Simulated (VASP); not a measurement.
# LiF (P4_2/ncm) in VASP: further runs, part 2 of 2

VASP 6.6.1. The steps go on from the part before.

### Step 3. Single point, PBE

Input file INCAR:

```
SYSTEM = LiF
  PREC = Accurate
  ENCUT = 520
  EDIFF = 1E-6
  ISMEAR = 0
  SIGMA = 0.1
  LREAL = Auto
  LASPH = .True.
  NELM = 60
  ALGO = Normal
  ISIF = 2
  LWAVE = .False.
  LCHARG = .True.
  GGA = PE
  LELF = .True.
  LVHAR = .True.
  NBANDS = 54
```

Input file KPOINTS:

```
Automatic mesh
0
Gamma
  4 4 4
  0 0 0
```

Input file POSCAR:

```
LiF
1.0
    5.6877795700      0.0000000000      0.0000000000
    0.0000000000      5.6877795700      0.0000000000
    0.0000000000      0.0000000000      4.9674308300
Li F
8 8
Direct
    0.6409692500      0.8590307500      0.9309069100
    0.6409692500      0.1409692500      0.4309069100
    0.3590307500      0.8590307500      0.4309069100
    0.3590307500      0.1409692500      0.9309069100
    0.1409692500      0.3590307500      0.5690930900
    0.8590307500      0.6409692500      0.5690930900
    0.1409692500      0.6409692500      0.0690930900
    0.8590307500      0.3590307500      0.0690930900
    0.6409692500      0.8590307500      0.5690930900
    0.3590307500      0.1409692500      0.5690930900
    0.6409692500      0.1409692500      0.0690930900
    0.3590307500      0.8590307500      0.0690930900
    0.1409692500      0.3590307500      0.9309069100
    0.1409692500      0.6409692500      0.4309069100
    0.8590307500      0.3590307500      0.4309069100
    0.8590307500      0.6409692500      0.9309069100
```

Potentials or basis: VASP PAW PBE potentials, release 64 (Li_sv, F).

Started as:

```
cat potpaw_PBE.64/Li_sv/POTCAR potpaw_PBE.64/F/POTCAR > POTCAR
mpirun -np 1 vasp_std > vasp.out
```

OUTCAR:

```text
SYSTEM = LiF
   PREC = Accurate
   ENCUT = 520
   EDIFF = 1E-6
   ISMEAR = 0
   LREAL = Auto
   LASPH = .True.
   NELM = 60
   ISIF = 2
   GGA = PE

 ion  position               nearest neighbor table
   1  0.641  0.859  0.931-  11 1.74  12 1.74  16 1.75   9 1.80   4 2.27   6 2.51
   2  0.641  0.141  0.431-   9 1.74  10 1.74  15 1.75  11 1.80   3 2.27   8 2.51
   3  0.359  0.859  0.431-   9 1.74  10 1.74  14 1.75  12 1.80   2 2.27   7 2.51
   4  0.359  0.141  0.931-  11 1.74  12 1.74  13 1.75  10 1.80   1 2.27   5 2.51
   5  0.141  0.359  0.569-  14 1.74  15 1.74  10 1.75  13 1.80   6 2.27   4 2.51
   6  0.859  0.641  0.569-  14 1.74  15 1.74   9 1.75  16 1.80   5 2.27   1 2.51
   7  0.141  0.641  0.069-  13 1.74  16 1.74  12 1.75  14 1.80   8 2.27   3 2.51
   8  0.859  0.359  0.069-  13 1.74  16 1.74  11 1.75  15 1.80   7 2.27   2 2.51
   9  0.641  0.859  0.569-   2 1.74   3 1.74   6 1.75   1 1.80
  10  0.359  0.141  0.569-   2 1.74   3 1.74   5 1.75   4 1.80
  11  0.641  0.141  0.069-   1 1.74   4 1.74   8 1.75   2 1.80
  12  0.359  0.859  0.069-   1 1.74   4 1.74   7 1.75   3 1.80
  13  0.141  0.359  0.931-   7 1.74   8 1.74   4 1.75   5 1.80
  14  0.141  0.641  0.431-   5 1.74   6 1.74   3 1.75   7 1.80
  15  0.859  0.359  0.431-   5 1.74   6 1.74   2 1.75   8 1.80
  16  0.859  0.641  0.931-   7 1.74   8 1.74   1 1.75   6 1.80

  LATTYP: Found a simple tetragonal cell.
 ALAT       =     5.6877795700
 C/A-ratio  =     0.8733515019

  Lattice vectors:

 A1 = (   5.6877795700,   0.0000000000,   0.0000000000)
 A2 = (   0.0000000000,   5.6877795700,   0.0000000000)
 A3 = (   0.0000000000,   0.0000000000,   4.9674308300)

Analysis of symmetry for initial positions (statically):
=====================================================================
 Subroutine PRICEL returns:
 Original cell was already a primitive cell.

 Routine SETGRP: Setting up the symmetry group for a
 simple tetragonal supercell.

 Subroutine GETGRP returns: Found 16 space group operations
 (whereof  4 operations were pure point group operations)
 out of a pool of 16 trial point group operations.
[... 163 lines left out ...]
   GGA     = PE    functional components
   LHFCALC =     F    Hartree Fock is set to
   AEXX    =    0.0000 exact exchange contribution
   IVDW    =     0    specifies the selected vdW correction
   LEPSILON=     F    determine dielectric tensor
   LRPA    =     F    only Hartree local field effects (RPA)
 non-spin polarized calculation
 Gauss-broadening in eV      SIGMA  =   0.10
  energy-cutoff  :      520.00
  volume of cell :      160.70
 maximum number of plane-waves:      4352
   NGX = 21   NGY = 21   NGZ = 19

 number of electron      79.9999987 magnetization

 Free energy of the ion-electron system (eV)
  ---------------------------------------------------
  ext. energy  EPLUGINS =         0.00000000
  ---------------------------------------------------
  free energy    TOTEN  =       -73.95643354 eV

  energy without entropy =      -73.95643354  energy(sigma->0) =      -73.95643354

 E-fermi :  -1.7268     XC(G=0):  -8.4871

 val. band max:       -2.2359030491   @ k =   0.0000   0.0000   0.0000
 cond. band min:       4.7480680638   @ k =   0.0000   0.0000   0.0000
 fundamental gap:      6.9839711129
 Fermi energy:        -1.7267833872

 k-point     1 :       0.0000    0.0000    0.0000
  band No.  band energies     occupation
      1     -42.7860      2.00000
      2     -42.7174      2.00000
      3     -42.7152      2.00000
      4     -42.7037      2.00000
      5     -42.6672      2.00000
      6     -42.6672      2.00000
[... 979 lines left out ...]
     51      13.3749      0.00000
     52      13.3750      0.00000
 [bands above 52 left out]

------------------------ aborting loop because EDIFF is reached ----------------------------------------

  FORCE on cell =-STRESS in cart. coord.  units (eV):
  Direction    XX          YY          ZZ          XY          YZ          ZX
  --------------------------------------------------------------------------------------
  -------------------------------------------------------------------------------------
  Total       19.1435206     19.1435206     11.0130577      0.0000000      0.0000000      0.0000000
  in kB      190.8600577    190.8600577    109.7996998      0.0000000      0.0000000      0.0000000
  external PRESSURE =     163.8399384 kB  Pullay stress =       0.0000000 kB

 VOLUME and BASIS-vectors are now :
 -----------------------------------------------------------------------------
  energy-cutoff  :      520.00
  volume of cell :      160.70
      direct lattice vectors                 reciprocal lattice vectors
     5.687779570  0.000000000  0.000000000     0.175815534  0.000000000  0.000000000
     0.000000000  5.687779570  0.000000000     0.000000000  0.175815534  0.000000000
     0.000000000  0.000000000  4.967430830     0.000000000  0.000000000  0.201311308

 POSITION                                       TOTAL-FORCE (eV/Angst)
 -----------------------------------------------------------------------------------
      3.64569      4.88598      4.62422         0.346690     -0.346690     -0.044744
      3.64569      0.80180      2.14050         0.346690      0.346690     -0.044744
      2.04209      4.88598      2.14050        -0.346690     -0.346690     -0.044744
      2.04209      0.80180      4.62422        -0.346690      0.346690     -0.044744
      0.80180      2.04209      2.82693         0.346690     -0.346690      0.044744
      4.88598      3.64569      2.82693        -0.346690      0.346690      0.044744
[... 8 lines left out ...]
      4.88598      2.04209      2.14050        -0.958642     -0.958642      0.327775
      4.88598      3.64569      4.62422        -0.958642      0.958642      0.327775
 -----------------------------------------------------------------------------------
    total drift:                                0.000000      0.000000     -0.000000

  FREE ENERGIE OF THE ION-ELECTRON SYSTEM (eV)
  ---------------------------------------------------
  free  energy   TOTEN  =       -73.9564335371 eV

  energy  without entropy=      -73.9564335371  energy(sigma->0) =      -73.95643354
```

It took 2.4 min on 1 thread of Intel Xeon 6975P-C (Granite Rapids), shared host; peak memory 0.3 GiB.

Results:

```yaml
Free_energy: -73.9564 eV
Largest_force: 1.395 eV/Å
Band_gap_on_the_k_mesh: 6.98 eV
```

Forces in eV/Å, atoms in the order of the input:
```
Li   0.347 -0.347 -0.045
Li   0.347  0.347 -0.045
Li  -0.347 -0.347 -0.045
Li  -0.347  0.347 -0.045
Li   0.347 -0.347  0.045
Li  -0.347  0.347  0.045
Li   0.347  0.347  0.045
Li  -0.347 -0.347  0.045
F    0.959 -0.959 -0.328
F   -0.959  0.959 -0.328
F    0.959  0.959 -0.328
F   -0.959 -0.959 -0.328
F    0.959 -0.959  0.328
F    0.959  0.959  0.328
F   -0.959 -0.959  0.328
F   -0.959  0.959  0.328
```

Caveat: the cutoff is under 1.25 times the usual one of these potentials, so pressure, stress and relaxed cells hold a basis-set (Pulay) error; forces of over 1 eV/Å act on the atoms, so gaps and moduli don't describe the material at rest. A k mesh can miss the band edges.
